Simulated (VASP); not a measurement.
# Mn (Im-3m) in VASP: notebook

Mn is run at these levels: revPBE; tasks: single point, relaxation of cell and atoms.

Everything below comes from runs of VASP 6.6.1. Logs are shortened: lines on timing, memory, paths and dates and some standing lists are left out, and cuts for length are marked.

### 1 The cell of the first run

Symmetry: Im-3m, No. 229, cubic system. Conventional cell: a = 2.799 Å, b = 2.799 Å, c = 2.799 Å, α = 90.00°, β = 90.00°, γ = 90.00°. Mn (site symmetry m-3m) has 14 Mn at 2.42 to 2.80 Å within 3.2 Å.

This isn't the form of Mn at room conditions, which is a 58-atom cubic cell.

### 2 Single point, revPBE

INCAR

```
SYSTEM = Mn
PREC = Accurate ; ENCUT = 520
EDIFF = 1E-7 ; ISMEAR = -1
SIGMA = 0.1 ; LREAL = .FALSE.
LASPH = .TRUE. ; NELM = 80
ALGO = Normal ; ISIF = 2
LWAVE = .FALSE. ; LCHARG = .TRUE.
GGA = RE ; LELF = .TRUE.
LVHAR = .TRUE. ; NBANDS = 12
```

KPOINTS

```
regular mesh
0
G
  15 15 15
  0 0 0
```

POSCAR

```
Mn
1.0
   -1.3994475500      1.3994475500      1.3994475500
    1.3994475500     -1.3994475500      1.3994475500
    1.3994475500      1.3994475500     -1.3994475500
Mn
1
Direct
    0.0000000000      0.0000000000      0.0000000000
```

Potentials or basis: VASP PAW PBE potentials, release 64 (Mn_pv).

Launch:

```bash
$ cat potpaw_PBE.64/Mn_pv/POTCAR > POTCAR
$ mpirun -np 1 vasp_std > vasp.out
```

OUTCAR:

```text
SYSTEM = Mn
   PREC = Accurate
   ENCUT = 520
   EDIFF = 1E-7
   ISMEAR = -1
   LREAL = .FALSE.
   LASPH = .TRUE.
   NELM = 80
   ISIF = 2
   GGA = RE

 ion  position               nearest neighbor table
   1  0.000  0.000  0.000-

  LATTYP: Found a body centered cubic cell.
 ALAT       =     2.7988951000

  Lattice vectors:

 A1 = (  -1.3994475500,   1.3994475500,   1.3994475500)
 A2 = (   1.3994475500,  -1.3994475500,   1.3994475500)
 A3 = (   1.3994475500,   1.3994475500,  -1.3994475500)

Analysis of symmetry for initial positions (statically):
=====================================================================
 Subroutine PRICEL returns:
 Original cell was already a primitive cell.

 Routine SETGRP: Setting up the symmetry group for a
 body centered cubic supercell.

 Subroutine GETGRP returns: Found 48 space group operations
 (whereof 48 operations were pure point group operations)
 out of a pool of 48 trial point group operations.

The static configuration has the point symmetry O_h .

Analysis of symmetry for dynamics (positions and initial velocities):
=====================================================================
 Subroutine PRICEL returns:
 Original cell was already a primitive cell.

 Routine SETGRP: Setting up the symmetry group for a
 body centered cubic supercell.

 Subroutine GETGRP returns: Found 48 space group operations
 (whereof 48 operations were pure point group operations)
 out of a pool of 48 trial point group operations.

The dynamic configuration has the point symmetry O_h .

 Subroutine INISYM returns: Found 48 space group operations
 (whereof 48 operations are pure point group operations),
 and found     1 'primitive' translations

----------------------------------------------------------------------------------------

                                     Primitive cell

  volume of cell :      10.9630

  direct lattice vectors                    reciprocal lattice vectors
    -1.399447550  1.399447550  1.399447550     0.000000000  0.357283844  0.357283844
     1.399447550 -1.399447550  1.399447550     0.357283844  0.000000000  0.357283844
     1.399447550  1.399447550 -1.399447550     0.357283844  0.357283844  0.000000000

  length of vectors
     2.423914259  2.423914259  2.423914259     0.505275658  0.505275658  0.505275658

  position of ions in fractional coordinates (direct lattice)
[... 82 lines left out ...]
   NFREE  =      0    steps in history (QN), initial steepest desc. (CG)
   ISIF   =      2    stress and relaxation
   ISYM   =      2    0-nonsym 1-usesym 2-fastsym
   POTIM  = 0.5000    time-step for ionic-motion
   TEBEG  =    0.0;   TEEND  =   0.0 temperature during run
   PSTRESS=    0.0 pullay stress
   NELECT =      13.0000    total number of electrons
   NUPDOWN=      -1.0000    fix difference up-down
   EMIN   =  10.00;   EMAX   =-10.00  energy-range for DOS
   EFERMI =   0.00;   METHOD = LEGACY
   ISMEAR =    -1;   SIGMA  =   0.10  broadening in eV -4-tet -1-fermi 0-gaus
   EFERMI_NEDOS =   21; number of points for ismear=-14 and -15
   IALGO  =     38    algorithm
   IMIX   =      4    mixing-type and parameters
     AMIX     =   0.40;   BMIX     =  1.00
     AMIX_MAG =   1.60;   BMIX_MAG =  1.00
  volume/ion in A,a.u.               =      10.96        73.98
  Fermi-wavevector in a.u.,A,eV,Ry     =   1.732790  3.274499 40.852336  3.002562
  Thomas-Fermi vector in A             =   2.806900
   LORBIT       =      0    0 simple, 1 ext, 2 COOP (PROOUT), +10 PAW based schemes
   GGA     = RE    functional components
   LHFCALC =     F    Hartree Fock is set to
   AEXX    =    0.0000 exact exchange contribution
   IVDW    =     0    specifies the selected vdW correction
   LEPSILON=     F    determine dielectric tensor
   LRPA    =     F    only Hartree local field effects (RPA)
 non-spin polarized calculation
  energy-cutoff  :      520.00
  volume of cell :       10.96
 maximum number of plane-waves:       321
 NGX is ok and might be reduce to    18
   NGX =  9   NGY =  9   NGZ =  9

 number of electron      13.0000012 magnetization

 Free energy of the ion-electron system (eV)
  ---------------------------------------------------
  ext. energy  EPLUGINS =         0.00000000
  ---------------------------------------------------
  free energy    TOTEN  =        -8.44626723 eV

  energy without entropy =       -8.37143167  energy(sigma->0) =       -8.40884945

 E-fermi :  10.6392     XC(G=0): -13.8138

 val. band max:       10.6364224218   @ k =   0.1333   0.0667   0.0000
 cond. band min:      10.6404025659   @ k =  -0.3333   0.4667   0.2000
 fundamental gap:      0.0039801441
 Fermi energy:        10.6392265109

 k-point     1 :       0.0000    0.0000    0.0000
  band No.  band energies     occupation
      1     -37.4206      2.00000
      2     -37.4206      2.00000
      3     -37.4206      2.00000
      4       2.0804      2.00000
      5       9.0861      2.00000
      6       9.0861      2.00000
      7       9.0861      2.00000
      8      10.9810      0.06346
      9      10.9811      0.06346
     10      34.1876      0.00000
     11      34.1876      0.00000
     12      34.1876      0.00000
[... 331 lines left out ...]
 k-point    24 :       0.4000    0.2000    0.0000
  band No.  band energies     occupation
      1     -38.0437      2.00000
      2     -37.7472      2.00000
      3     -37.4909      2.00000
      4       6.6360      2.00000
      5       7.7650      2.00000
      6       8.9228      2.00000
      7      10.9307      0.10288
      8      11.5112      0.00033
      9      15.5710      0.00000
     10      19.7168      0.00000
     11      24.3335      0.00000
     12      30.6622      0.00000

 [... further k-points ...]

------------------------ aborting loop because EDIFF is reached ----------------------------------------

  FORCE on cell =-STRESS in cart. coord.  units (eV):
  Direction    XX          YY          ZZ          XY          YZ          ZX
  --------------------------------------------------------------------------------------
  -------------------------------------------------------------------------------------
  Total        0.0033976      0.0033976      0.0033976      0.0000000      0.0000000     -0.0000000
  in kB        0.4965356      0.4965356      0.4965356      0.0000000      0.0000000     -0.0000000
  external PRESSURE =       0.4965356 kB  Pullay stress =       0.0000000 kB

 VOLUME and BASIS-vectors are now :
 -----------------------------------------------------------------------------
  energy-cutoff  :      520.00
  volume of cell :       10.96
      direct lattice vectors                 reciprocal lattice vectors
    -1.399447550  1.399447550  1.399447550     0.000000000  0.357283844  0.357283844
     1.399447550 -1.399447550  1.399447550     0.357283844  0.000000000  0.357283844
     1.399447550  1.399447550 -1.399447550     0.357283844  0.357283844  0.000000000

 POSITION                                       TOTAL-FORCE (eV/Angst)
 -----------------------------------------------------------------------------------
      0.00000      0.00000      0.00000         0.000000      0.000000      0.000000
 -----------------------------------------------------------------------------------
    total drift:                                0.000000      0.000000      0.000000

  FREE ENERGIE OF THE ION-ELECTRON SYSTEM (eV)
  ---------------------------------------------------
  free  energy   TOTEN  =        -8.4462672340 eV

  energy  without entropy=       -8.3714316735  energy(sigma->0) =       -8.40884945
```

OSZICAR:

```text
N       E                     dE             d eps       ncg     rms          rms(c)
DAV:   1     0.788801324097E+02    0.78880E+02   -0.78194E+03  2908   0.139E+03
DAV:   2    -0.867892861995E+01   -0.87559E+02   -0.84160E+02  2944   0.315E+02
DAV:   3    -0.100574327820E+02   -0.13785E+01   -0.13738E+01  3156   0.461E+01
DAV:   4    -0.100658223439E+02   -0.83896E-02   -0.83892E-02  3136   0.350E+00
DAV:   5    -0.100659300345E+02   -0.10769E-03   -0.10769E-03  3120   0.395E-01    0.129E+01
DAV:   6    -0.849734838599E+01    0.15686E+01   -0.44250E+00  2924   0.419E+01    0.176E+00
DAV:   7    -0.845580311230E+01    0.41545E-01   -0.14921E-01  2988   0.711E+00    0.891E-01
DAV:   8    -0.844650073393E+01    0.93024E-02   -0.41946E-03  3084   0.107E+00    0.202E-01
DAV:   9    -0.844628756610E+01    0.21317E-03   -0.10934E-03  2948   0.592E-01    0.361E-02
DAV:  10    -0.844626799986E+01    0.19566E-04   -0.14750E-05  3124   0.521E-02    0.189E-03
DAV:  11    -0.844626673693E+01    0.12629E-05   -0.17367E-07  2984   0.569E-03    0.634E-04
DAV:  12    -0.844626730788E+01   -0.57095E-06   -0.83534E-09  1596   0.129E-03    0.940E-05
DAV:  13    -0.844626723402E+01    0.73863E-07   -0.82032E-10  1476   0.486E-04
   1 F= -.84462672E+01 E0= -.84088495E+01  d E =-.748356E-01
```

stdout:

```text
POSCAR found type information on POSCAR Mn
 POSCAR found :  1 types and       1 ions
 scaLAPACK will be used
 -----------------------------------------------------------------------------
|                                                                             |
|                                                                             |
|     You enforced a specific xc type in the INCAR file but a different       |
|     I HOPE YOU KNOW WHAT YOU ARE DOING!                                     |
|                                                                             |
 -----------------------------------------------------------------------------

 LDA part: xc-table for (Slater+PW92), standard interpolation
 POSCAR, INCAR and KPOINTS ok, starting setup
 FFT: planning ... GRIDC
 FFT: planning ... GRID_SOFT
 FFT: planning ... GRID
 WAVECAR not read
 entering main loop
```

Run time: 14 s. Hardware: 1 thread of Intel Xeon Platinum 8259CL at 2.50GHz (Skylake/Cascade Lake), shared host; peak memory 0.13 GiB.

What came out:

```
Free energy            : -8.4463 eV
Pressure               : 0.0 GPa
Band gap on the k mesh : zero (an odd number of electrons rules out a gap without spin polarisation)
```

Caveat: the PAW data sets were made with another functional, which shifts forces and pressure a little; the run has no spin polarisation. Spin polarisation is off, so any magnetic state and its effect on volume and gap are missing.

### 3 Relaxation of cell and atoms, revPBE

This run uses another cell than the first one, of 11.75 Å³/atom.

INCAR

```
PREC = Accurate
ENCUT = 600
EDIFF = 1E-7
ISMEAR = -1
SIGMA = 0.1
LREAL = False
LASPH = True
NELM = 60
ALGO = Normal
ISIF = 3
LWAVE = False
LCHARG = False
GGA = RE
IBRION = 2
NSW = 80
EDIFFG = -0.01
```

KPOINTS

```
Automatic mesh
0
Gamma
  15 15 15
```

POSCAR

```
Mn
1.0
   -1.4321439648      1.4321439648      1.4321439648
    1.4321439648     -1.4321439648      1.4321439648
    1.4321439648      1.4321439648     -1.4321439648
Mn
1
Direct
    0.0000000000      0.0000000000      0.0000000000
```

Potentials or basis: VASP PAW PBE potentials, release 64 (Mn_pv).

Launch:

```bash
$ cat potpaw_PBE.64/Mn_pv/POTCAR > POTCAR
$ mpirun -np 1 vasp_std > vasp.out
```

OUTCAR:

```text
PREC = Accurate
   ENCUT = 600
   EDIFF = 1E-7
   ISMEAR = -1
   LREAL = False
   LASPH = True
   NELM = 60
   ISIF = 3
   GGA = RE
   IBRION = 2
   NSW = 80
   EDIFFG = -0.01

 ion  position               nearest neighbor table
   1  0.000  0.000  0.000-

  LATTYP: Found a body centered cubic cell.
 ALAT       =     2.8642879296

  Lattice vectors:

 A1 = (  -1.4321439648,   1.4321439648,   1.4321439648)
 A2 = (   1.4321439648,  -1.4321439648,   1.4321439648)
 A3 = (   1.4321439648,   1.4321439648,  -1.4321439648)

Analysis of symmetry for initial positions (statically):
=====================================================================
 Subroutine PRICEL returns:
 Original cell was already a primitive cell.

 Routine SETGRP: Setting up the symmetry group for a
 body centered cubic supercell.

 Subroutine GETGRP returns: Found 48 space group operations
[... 174 lines left out ...]
      1     -38.3950      2.00000
      2     -38.3950      2.00000
      3     -38.3950      2.00000
      4       1.4613      2.00000
      5       8.2619      2.00000
      6       8.2619      2.00000
      7       8.2619      2.00000
      8       9.9900      0.08004
      9       9.9900      0.08004
     10      32.6497      0.00000
[... 403 lines left out ...]
--------------------------------------- Ionic step        4  -------------------------------------------

 number of electron      13.0000012 magnetization

 Free energy of the ion-electron system (eV)
  ---------------------------------------------------
  ext. energy  EPLUGINS =         0.00000000
  ---------------------------------------------------
  free energy    TOTEN  =        -8.44657844 eV

  energy without entropy =       -8.37171958  energy(sigma->0) =       -8.40914901

 E-fermi :  10.6356     XC(G=0): -13.8123

 val. band max:       10.6328385829   @ k =   0.1333   0.0667  -0.0000
 cond. band min:      10.6367271994   @ k =  -0.3333   0.4667   0.2000
 fundamental gap:      0.0038886165
 Fermi energy:        10.6355826814

 k-point     1 :       0.0000    0.0000    0.0000
  band No.  band energies     occupation
      1     -37.4243      2.00000
      2     -37.4243      2.00000
      3     -37.4243      2.00000
      4       2.0781      2.00000
      5       9.0830      2.00000
      6       9.0830      2.00000
      7       9.0830      2.00000
      8      10.9773      0.06350
      9      10.9773      0.06350
     10      34.1821      0.00000
[... 327 lines left out ...]
  FREE ENERGIE OF THE ION-ELECTRON SYSTEM (eV)
  ---------------------------------------------------
  free  energy   TOTEN  =        -8.4465784437 eV

  energy  without entropy=       -8.3717195821  energy(sigma->0) =       -8.40914901

 reached required accuracy - stopping structural energy minimisation
```

OSZICAR:

```text
N       E                     dE             d eps       ncg     rms          rms(c)
DAV:   1     0.808209275279E+02    0.80821E+02   -0.89092E+03  2400   0.181E+03
DAV:   2    -0.874593311408E+01   -0.89567E+02   -0.87020E+02  2414   0.359E+02
DAV:   3    -0.100797745638E+02   -0.13338E+01   -0.13191E+01  2532   0.541E+01
[... 37 lines left out ...]
DAV:   3    -0.844658372659E+01    0.34439E-04   -0.10789E-04  2424   0.196E-01    0.205E-02
DAV:   4    -0.844657927688E+01    0.44497E-05   -0.86908E-06  2492   0.449E-02    0.228E-03
DAV:   5    -0.844657897848E+01    0.29841E-06   -0.12320E-07  1942   0.547E-03    0.137E-03
DAV:   6    -0.844657844650E+01    0.53198E-06   -0.77482E-09  1200   0.136E-03    0.555E-05
DAV:   7    -0.844657844368E+01    0.28137E-08   -0.87644E-10  1200   0.469E-04
   4 F= -.84465784E+01 E0= -.84091490E+01  d E =-.407282E-01
```

CONTCAR:

```text
Mn
   1.00000000000000
    -1.3995595074358114    1.3995595074358114    1.3995595074358114
     1.3995595074358114   -1.3995595074358114    1.3995595074358114
     1.3995595074358114    1.3995595074358114   -1.3995595074358114
  Mn
     1
Direct
     1.0000000000000000    1.0000000000000000    1.0000000000000000

  0.00000000E+00  0.00000000E+00  0.00000000E+00
```

Wall time 49 s (1 thread of Intel Xeon Platinum 8259CL at 2.50GHz (Skylake/Cascade Lake), shared host); peak memory 0.14 GiB.

What came out:

* Free energy: -8.4466 eV
* Relaxed volume: 10.97 Å³/atom
* Relaxed cell: a = 2.424 Å, b = 2.424 Å, c = 2.424 Å, α = 109.47°, β = 109.47°, γ = 109.47°
* Space group after relaxing (to 0.1 Å): Im-3m (No. 229)
* Energy gained by relaxing: 40.7 meV/atom
* Ionic steps: 4
* Pressure after relaxing: -0.1 GPa
* Band gap on the k mesh: zero (an odd number of electrons rules out a gap without spin polarisation)

The path:
| step | energy change (eV) | largest force (eV/Å) | pressure (GPa) | volume (Å³) |
| --- | --- | --- | --- | --- |
| 1 | 0.0000 | 0.0000 | -15.52 | 11.75 |
| 2 | 0.0573 | 0.0000 | 33.01 | 9.92 |
| 3 | -0.0407 | 0.0000 | -0.46 | 10.98 |
| 4 | -0.0407 | 0.0000 | -0.06 | 10.97 |

Final structure:
```
Mn
1.0
    -1.39956    1.39956    1.39956
     1.39956   -1.39956    1.39956
     1.39956    1.39956   -1.39956
Mn
1
Direct
  0.00000 0.00000 0.00000
```

Levels at points of the mesh, in eV from the Fermi level:
```tsv
k point	band 2	band 3	band 4	band 5	band 6	band 7	band 8	band 9	band 10
(0.00, 0.00, 0.00)	-48.06	-48.06	-8.56	-1.55	-1.55	-1.55	0.34	0.34	23.55
```

Caveat: the PAW data sets were made with another functional, which shifts forces and pressure a little; the run has no spin polarisation. Spin polarisation is off, so any magnetic state and its effect on volume and gap are missing.

### 4 Single point, revPBE

INCAR

```
ALGO = Normal ; EDIFF = 1E-6
ENCUT = 520 ; GGA = RE
ISIF = 2 ; ISMEAR = -1
LASPH = T ; LCHARG = F
LREAL = F ; LWAVE = F
NBANDS = 12 ; NELM = 80
PREC = Accurate ; SIGMA = 0.1
```

KPOINTS

```
k-points
0
Gamma
  26 26 26
```

POSCAR

```
Mn
1.0
   -1.3994475500      1.3994475500      1.3994475500
    1.3994475500     -1.3994475500      1.3994475500
    1.3994475500      1.3994475500     -1.3994475500
Mn
1
Direct
    0.0000000000      0.0000000000      0.0000000000
```

Launch:

```bash
$ cat potpaw_PBE.64/Mn_pv/POTCAR > POTCAR
$ mpirun -np 1 vasp_std > vasp.out
```

Run time: 48 s. Hardware: 1 thread of Intel Xeon Platinum 8259CL at 2.50GHz (Skylake/Cascade Lake), shared host; peak memory 0.18 GiB.

The run converged. Its results:

| Item | Value |
| --- | --- |
| Free energy | -8.4473 eV |
| Pressure | -0.1 GPa |
| Band gap on the k mesh | zero (an odd number of electrons rules out a gap without spin polarisation) |

Levels at points of the mesh, in eV from the Fermi level:
```tsv
k point	band 3	band 4	band 5	band 6	band 7	band 8	band 9	band 10
(0.00, 0.00, 0.00)	-48.06	-8.56	-1.55	-1.55	-1.55	0.34	0.34	23.55
(0.50, 0.00, 0.00)	-48.06	-4.85	-2.97	0.33	0.61	0.63	1.86	9.08
(0.50, 0.50, 0.50)	-48.56	-4.66	-4.66	1.51	1.51	1.51	10.45	10.45
```

Caveat: the PAW data sets were made with another functional, which shifts forces and pressure a little; the run has no spin polarisation. Spin polarisation is off, so any magnetic state and its effect on volume and gap are missing.

### 5 The runs side by side

```csv
task,cell,k mesh,cutoff (eV),gap on the mesh (eV),pressure (GPa)
single point,"a = 2.424 Å, angles 109.5°, 1 atom",15 × 15 × 15,520,none,0.0
relaxation of cell and atoms,"relaxed from a = 2.481 Å, angles 109.5°, 1 atom",15 × 15 × 15,600,none,-0.1
single point,"a = 2.424 Å, angles 109.5°, 1 atom",26 × 26 × 26,520,none,-0.1
```

Alike in all rows: level revPBE; potentials or basis VASP PAW PBE potentials, release 64 (Mn_pv); no spin polarisation; smearing fermi-dirac 0.1 eV.

Caveats: the PAW data sets were made with another functional, which shifts forces and pressure a little; the run has no spin polarisation.

Total energies depend on the potentials used, so only differences within one code and one set of settings carry meaning.
